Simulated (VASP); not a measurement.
Write the native input for VASP 6.6.1 that does the following.

* Task: single point
* Functional: r2SCAN
* Potentials or basis: VASP PAW PBE potentials, release 64 (Ta_pv, C)
* Cutoff: 520 eV
* k mesh: 11 × 7 × 1
* Occupations: gaussian, width 0.1 eV
* Spin: no spin polarisation
* Dipole correction: yes
* Further INCAR settings: LREAL = Auto; ALGO = Normal; EDIFF = 1e-06; NBANDS = 78

System: Ta2C, a slab with vacuum.

```
Ta C
1.0
     3.11016    0.00000    0.00000
     0.00000    4.94230    0.00000
     0.00000    0.00000   27.56958
Ta C
10 5
Cartesian
  0.0000 1.2532 7.5000
  0.0000 3.6891 9.2957
  1.5551 1.2532 10.1935
  1.5551 3.6891 11.9891
  0.0000 1.2532 12.8870
  0.0000 3.6891 14.6826
  1.5551 1.2532 15.5804
  1.5551 3.6891 17.3761
  0.0000 1.2532 18.2739
  0.0000 3.6891 20.0696
  1.5551 0.0000 8.3978
  0.0000 0.0000 11.0913
  1.5551 0.0000 13.7848
  0.0000 0.0000 16.4783
  1.5551 0.0000 19.1718
```

The input as run:

POSCAR

```
Ta2C
1.0
    3.1101644559      0.0000000000      0.0000000000
    0.0000000000      4.9422989471      0.0000000000
    0.0000000000      0.0000000000     27.5695800007
Ta C
10 5
Direct
    0.0000000000      0.2535635792      0.2720389647
    0.0000000000      0.7464364208      0.3371706891
    0.5000000000      0.2535635792      0.3697365512
    0.5000000000      0.7464364208      0.4348682756
    0.0000000000      0.2535635792      0.4674341378
    0.0000000000      0.7464364208      0.5325658622
    0.5000000000      0.2535635792      0.5651317244
    0.5000000000      0.7464364208      0.6302634488
    0.0000000000      0.2535635792      0.6628293109
    0.0000000000      0.7464364208      0.7279610353
    0.5000000000      0.0000000000      0.3046048269
    0.0000000000      0.0000000000      0.4023024134
    0.5000000000      0.0000000000      0.5000000000
    0.0000000000      0.0000000000      0.5976975866
    0.5000000000      0.0000000000      0.6953951731
```

INCAR.step1

```
PREC = Accurate ; ENCUT = 520
ISMEAR = 0 ; SIGMA = 0.1
LREAL = Auto ; LASPH = T
NELM = 80 ; LDIPOL = T
IDIPOL = 3 ; DIPOL = 0.5 0.5 0.500
NBANDS = 78 ; GGA = PE
ALGO = Normal ; EDIFF = 1E-4
LWAVE = T ; LCHARG = F
```

INCAR.step2

```
PREC = Accurate ; ENCUT = 520
EDIFF = 1E-6 ; ISMEAR = 0
SIGMA = 0.1 ; LREAL = Auto
LASPH = T ; NELM = 80
ALGO = Normal ; ISIF = 2
LWAVE = F ; LCHARG = T
LDIPOL = T ; IDIPOL = 3
DIPOL = 0.5 0.5 0.500 ; METAGGA = R2SCAN
LMIXTAU = T ; LELF = T
LVHAR = T ; LVACPOTAV = T
NBANDS = 78 ; ISTART = 1
```

KPOINTS

```
Automatic mesh
0
Gamma
  11 7 1
```

Potentials or basis: VASP PAW PBE potentials, release 64 (Ta_pv, C).

Command:

```sh
$ cat potpaw_PBE.64/Ta_pv/POTCAR potpaw_PBE.64/C/POTCAR > POTCAR
$ cp INCAR.step1 INCAR
$ mpirun -np 1 vasp_std > vasp.out
$ cp INCAR.step2 INCAR
$ mpirun -np 1 vasp_std > vasp.out
```

Results of the run:

- Largest force: 2.655 eV/Å
- Band gap on the k mesh: zero (bands 65 and 66 overlap by 0.24 eV)

Caveat: the PAW data sets were made with another functional, which shifts forces and pressure a little; spin-orbit coupling is left out, which moves the levels of the heavy elements.

Wall time 2.5 h on 1 thread of Oxide Virtual Turin-like Processor, on a shared host, peak memory 0.79 GiB.
